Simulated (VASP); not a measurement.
# BN (P6_3/mmc) in VASP: further runs

The runs below take BN through single point, with PBE+D3(BJ).

Program: VASP 6.6.1. These are calculated values, not measurements. Logs are shortened: lines on timing, memory, paths and dates and some standing lists are left out, and cuts for length are marked.

## (1) The cell of the first run

The structure is hexagonal, space group P6_3/mmc (No. 194). The conventional cell has a = 2.502 Å, b = 2.502 Å, c = 6.286 Å, α = 90.00°, β = 90.00°, γ = 120.00°. B (site symmetry -6m2) has 3 N at 1.44 Å within 1.9 Å. Within 1.9 Å of N (site symmetry -6m2) lie 3 B at 1.44 Å.

## (2) Single point, PBE+D3(BJ)

INCAR

```
SYSTEM = BN
PREC = Accurate ; ENCUT = 600
EDIFF = 1E-6 ; ISMEAR = 0
SIGMA = 0.01 ; LREAL = .False.
LASPH = .True. ; NELM = 120
ALGO = Normal ; ISIF = 2
LWAVE = .False. ; LCHARG = .False.
GGA = PE ; IVDW = 12
NBANDS = 16 ; GGA_COMPAT = .False.
```

KPOINTS

```
regular mesh
0
Gamma
  10 10 4
  0 0 0
```

POSCAR

```
BN
1.0
    2.5019561385      0.0000000000      0.0000000000
   -1.2509780692      2.1667575751      0.0000000000
    0.0000000000      0.0000000000      6.2863928131
B N
2 2
Direct
    0.3333333333      0.6666666667      0.2500000000
    0.6666666667      0.3333333333      0.7500000000
    0.6666666667      0.3333333333      0.2500000000
    0.3333333333      0.6666666667      0.7500000000
```

Potentials or basis: VASP PAW PBE potentials, release 64 (B, N).

The run is started by

```bash
cat potpaw_PBE.64/B/POTCAR potpaw_PBE.64/N/POTCAR > POTCAR
mpirun -np 1 vasp_std > vasp.out
```

OUTCAR:

```text
SYSTEM = BN
   PREC = Accurate
   ENCUT = 600
   EDIFF = 1E-6
   ISMEAR = 0
   LREAL = .False.
   LASPH = .True.
   NELM = 120
   ISIF = 2
   GGA = PE
   IVDW = 12
 IVDW          = 12

 ion  position               nearest neighbor table
   1  0.333  0.667  0.250-   3 1.44   3 1.44   3 1.44
   2  0.667  0.333  0.750-   4 1.44   4 1.44   4 1.44
   3  0.667  0.333  0.250-   1 1.44   1 1.44   1 1.44
   4  0.333  0.667  0.750-   2 1.44   2 1.44   2 1.44

  LATTYP: Found a hexagonal cell.
 ALAT       =     2.5019561385
 C/A-ratio  =     2.5125911347

  Lattice vectors:

 A1 = (   2.5019561385,   0.0000000000,   0.0000000000)
 A2 = (  -1.2509780692,   2.1667575751,   0.0000000000)
 A3 = (   0.0000000000,   0.0000000000,   6.2863928131)

Analysis of symmetry for initial positions (statically):
=====================================================================
 Subroutine PRICEL returns:
 Original cell was already a primitive cell.

 Routine SETGRP: Setting up the symmetry group for a
 hexagonal supercell.

 Subroutine GETGRP returns: Found 24 space group operations
 (whereof 12 operations were pure point group operations)
 out of a pool of 24 trial point group operations.

The static configuration has the point symmetry D_3d.
 The point group associated with its full space group is D_6h.

Analysis of symmetry for dynamics (positions and initial velocities):
=====================================================================
 Subroutine PRICEL returns:
 Original cell was already a primitive cell.

 Routine SETGRP: Setting up the symmetry group for a
 hexagonal supercell.

 Subroutine GETGRP returns: Found 24 space group operations
 (whereof 12 operations were pure point group operations)
 out of a pool of 24 trial point group operations.

The dynamic configuration has the point symmetry D_3d.
 The point group associated with its full space group is D_6h.

 Subroutine INISYM returns: Found 24 space group operations
 (whereof 12 operations are pure point group operations),
 and found     1 'primitive' translations

----------------------------------------------------------------------------------------

                                     Primitive cell

  volume of cell :      34.0794

  direct lattice vectors                    reciprocal lattice vectors
     2.501956139  0.000000000  0.000000000     0.399687263  0.230759549  0.000000000
    -1.250978069  2.166757575  0.000000000     0.000000000  0.461519097  0.000000000
     0.000000000  0.000000000  6.286392813     0.000000000  0.000000000  0.159073737

  length of vectors
     2.501956139  2.501956138  6.286392813     0.461519097  0.461519097  0.159073737

  position of ions in fractional coordinates (direct lattice)
     0.333333333  0.666666667  0.250000000
     0.666666667  0.333333333  0.750000000
     0.666666667  0.333333333  0.250000000
     0.333333333  0.666666667  0.750000000

  ion indices of the primitive-cell ions
   primitive index   ion index
                 1           1
                 2           2
                 3           3
                 4           4

----------------------------------------------------------------------------------------

 KPOINTS: regular mesh

Automatic generation of k-mesh.
 Grid dimensions read from file:
 generate k-points for:   10   10    4

 Generating k-lattice:

  Cartesian coordinates                     Fractional coordinates (reciprocal lattice)
     0.039968726  0.023075955  0.000000000     0.100000000 -0.000000000  0.000000000
     0.000000000  0.046151910  0.000000000     0.000000000  0.100000000  0.000000000
     0.000000000  0.000000000  0.039768434     0.000000000  0.000000000  0.250000000

  Length of vectors
     0.046151910  0.046151910  0.039768434

  Shift w.r.t. Gamma in fractional coordinates (k-lattice)
     0.000000000  0.000000000  0.000000000

 Subroutine IBZKPT returns following result:
 ===========================================

 Found     42 irreducible k-points:

 Following reciprocal coordinates:
            Coordinates               Weight
  0.000000  0.000000  0.000000      1.000000
  0.100000 -0.000000  0.000000      6.000000
  0.200000 -0.000000  0.000000      6.000000
  0.300000  0.000000  0.000000      6.000000
  0.400000  0.000000  0.000000      6.000000
  0.500000  0.000000  0.000000      3.000000
[... 16 lines left out ...]
  0.300000  0.100000  0.250000     24.000000
  0.400000  0.100000  0.250000     24.000000
 [... further k-points ...]
   k-points           NKPTS =     42   k-points in BZ     NKDIM =     42   number of bands    NBANDS=     16
   number of dos      NEDOS =    301   number of ions     NIONS =      4
   total plane-waves  NPLWV =  20000
   dimension x,y,z NGX =    20 NGY =   20 NGZ =   50
   dimension x,y,z NGXF=    40 NGYF=   40 NGZF=  100
   ions per type =               2   2
   NGX,Y,Z   is equivalent  to a cutoff of  13.29, 13.29, 13.22 a.u.
   NGXF,Y,Z  is equivalent  to a cutoff of  26.58, 26.58, 26.45 a.u.
 SYSTEM =  BN
   PREC   = accura    normal or accurate (medium, high low for compatibility)
   ISTART =      0    job   : 0-new  1-cont  2-samecut
   ICHARG =      2    charge: 1-file 2-atom 10-const
   ISPIN  =      1    spin polarized calculation?
   LNONCOLLINEAR =      F non collinear calculations
   LSORBIT =      F    spin-orbit coupling
   LASPH  =      T    aspherical Exc in radial PAW
   ENCUT  =  600.0 eV  44.10 Ry    6.64 a.u.   5.00  5.00 12.56*2*pi/ulx,y,z
   NELM   =    120;   NELMIN=  2; NELMDL= -5     # of ELM steps
   EDIFF  = 0.1E-05   stopping-criterion for ELM
   LREAL  =      F    real-space projection
   EDIFFG = 0.1E-04   stopping-criterion for IOM
   NSW    =      0    number of steps for IOM
   IBRION =     -1    ionic relax: 0-MD 1-quasi-New 2-CG
   NFREE  =      0    steps in history (QN), initial steepest desc. (CG)
   ISIF   =      2    stress and relaxation
   ISYM   =      2    0-nonsym 1-usesym 2-fastsym
   POTIM  = 0.5000    time-step for ionic-motion
   TEBEG  =    0.0;   TEEND  =   0.0 temperature during run
   PSTRESS=    0.0 pullay stress
   NELECT =      16.0000    total number of electrons
   NUPDOWN=      -1.0000    fix difference up-down
   EMIN   =  10.00;   EMAX   =-10.00  energy-range for DOS
   EFERMI =   0.00;   METHOD = LEGACY
   ISMEAR =     0;   SIGMA  =   0.01  broadening in eV -4-tet -1-fermi 0-gaus
   EFERMI_NEDOS =   21; number of points for ismear=-14 and -15
   IALGO  =     38    algorithm
   IMIX   =      4    mixing-type and parameters
     AMIX     =   0.40;   BMIX     =  1.00
     AMIX_MAG =   1.60;   BMIX_MAG =  1.00
  volume/ion in A,a.u.               =       8.52        57.49
  Fermi-wavevector in a.u.,A,eV,Ry     =   1.272382  2.404454 22.027246  1.618957
  Thomas-Fermi vector in A             =   2.405264
   LORBIT       =      0    0 simple, 1 ext, 2 COOP (PROOUT), +10 PAW based schemes
   GGA     = PE    functional components
   LHFCALC =     F    Hartree Fock is set to
   AEXX    =    0.0000 exact exchange contribution
   IVDW    =    12    specifies the selected vdW correction
   LEPSILON=     F    determine dielectric tensor
   LRPA    =     F    only Hartree local field effects (RPA)
 non-spin polarized calculation
 Gauss-broadening in eV      SIGMA  =   0.01
  energy-cutoff  :      600.00
  volume of cell :       34.08
 maximum number of plane-waves:      1159
 NGX is ok and might be reduce to    20

 number of electron      16.0000000 magnetization

 Free energy of the ion-electron system (eV)
  ---------------------------------------------------
  ext. energy  EPLUGINS =         0.00000000
  ---------------------------------------------------
  free energy    TOTEN  =       -35.10875755 eV

  energy without entropy =      -35.10875755  energy(sigma->0) =      -35.10875755

 E-fermi :   2.9116     XC(G=0): -10.4377

 val. band max:        2.8106721729   @ k =   0.3000   0.3000   0.0000
 cond. band min:       6.9495342794   @ k =   0.5000   0.0000   0.0000
 fundamental gap:      4.1388621065
 Fermi energy:         2.9116432994

 k-point     1 :       0.0000    0.0000    0.0000
  band No.  band energies     occupation
      1     -15.1465      2.00000
      2     -14.7057      2.00000
      3      -3.7494      2.00000
      4      -1.0030      2.00000
      5       1.4057      2.00000
      6       1.4057      2.00000
[... 8 lines left out ...]
     15      15.2559      0.00000
     16      15.8242      0.00000

 k-point     2 :       0.1000   -0.0000    0.0000
  band No.  band energies     occupation
      1     -14.9494      2.00000
      2     -14.5180      2.00000
      3      -3.4792      2.00000
      4      -0.7666      2.00000
      5       0.6136      2.00000
      6       0.6768      2.00000
[... 8 lines left out ...]
     15      15.3063      0.00000
     16      15.9132      0.00000

 k-point     3 :       0.2000   -0.0000    0.0000
  band No.  band energies     occupation
      1     -14.3732      2.00000
      2     -13.9709      2.00000
      3      -2.6827      2.00000
      4      -1.2800      2.00000
      5      -1.1914      2.00000
      6      -0.0810      2.00000
[... 8 lines left out ...]
     15      17.3464      0.00000
     16      17.5146      0.00000

 k-point     4 :       0.3000    0.0000    0.0000
  band No.  band energies     occupation
      1     -13.4802      2.00000
      2     -13.1328      2.00000
      3      -3.4886      2.00000
      4      -3.3621      2.00000
      5      -1.4181      2.00000
      6      -0.6342      2.00000
[... 8 lines left out ...]
     15      18.8107      0.00000
     16      20.2988      0.00000
[... 324 lines left out ...]
 k-point    22 :       0.2000    0.1000    0.2500
  band No.  band energies     occupation
      1     -13.7724      2.00000
      2     -13.5102      2.00000
      3      -2.4802      2.00000
      4      -2.4094      2.00000
      5      -1.5833      2.00000
      6      -0.6871      2.00000
[... 8 lines left out ...]
     15      18.1995      0.00000
     16      18.3276      0.00000

 k-point    23 :       0.3000    0.1000    0.2500
  band No.  band energies     occupation
      1     -12.8012      2.00000
      2     -12.5917      2.00000
      3      -4.4535      2.00000
      4      -4.3641      2.00000
      5      -1.4874      2.00000
      6      -1.4099      2.00000
[... 8 lines left out ...]
     15      18.7809      0.00000
     16      20.4505      0.00000

 k-point    24 :       0.4000    0.1000    0.2500
  band No.  band energies     occupation
      1     -11.9312      2.00000
      2     -11.8185      2.00000
      3      -5.8558      2.00000
      4      -5.7737      2.00000
      5      -1.9110      2.00000
      6      -1.8286      2.00000
[... 8 lines left out ...]
     15      18.3680      0.00000
     16      21.9719      0.00000

 [... further k-points ...]

------------------------ aborting loop because EDIFF is reached ----------------------------------------

 Edisp (eV)   -0.60417

 E8    (eV) :    -0.1780

  FORCE on cell =-STRESS in cart. coord.  units (eV):
  Direction    XX          YY          ZZ          XY          YZ          ZX
  --------------------------------------------------------------------------------------
  -------------------------------------------------------------------------------------
  Total       0.41402     0.41402     0.36935     0.00000    -0.00000     0.00000
  in kB      19.46422    19.46422    17.36451     0.00000    -0.00000     0.00000
  external pressure =       18.76 kB  Pullay stress =        0.00 kB

 VOLUME and BASIS-vectors are now :
 -----------------------------------------------------------------------------
  energy-cutoff  :      600.00
  volume of cell :       34.08
      direct lattice vectors                 reciprocal lattice vectors
     2.501956139  0.000000000  0.000000000     0.399687263  0.230759549  0.000000000
    -1.250978069  2.166757575  0.000000000     0.000000000  0.461519097  0.000000000
     0.000000000  0.000000000  6.286392813     0.000000000  0.000000000  0.159073737

 POSITION                                       TOTAL-FORCE (eV/Angst)
 -----------------------------------------------------------------------------------
     -0.00000      1.44451      1.57160         0.000000     -0.000000     -0.000000
      1.25098      0.72225      4.71479        -0.000000      0.000000     -0.000000
      1.25098      0.72225      1.57160         0.000000     -0.000000      0.000000
     -0.00000      1.44451      4.71479         0.000000     -0.000000     -0.000000
 -----------------------------------------------------------------------------------
    total drift:                               -0.000000      0.000000      0.000000

  FREE ENERGIE OF THE ION-ELECTRON SYSTEM (eV)
  ---------------------------------------------------
  free  energy   TOTEN  =       -35.7129275307 eV

  energy  without entropy=      -35.7129275307  energy(sigma->0) =      -35.71292753
```

It took 19 s on 1 thread of Intel Xeon 8481C, shared host; peak memory 0.17 GiB.

Results:

```
Free energy                : -35.7129 eV
Pressure                   : 1.9 GPa
Band gap on the k mesh     : 4.14 eV (least direct gap 4.51 eV)
Dispersion energy per atom : -0.151 eV
```

Stress tensor (GPa, compression positive):
```
1.95 0.00 0.00
0.00 1.95 0.00
0.00 0.00 1.74
```

(Continued in part 2 of 2.)
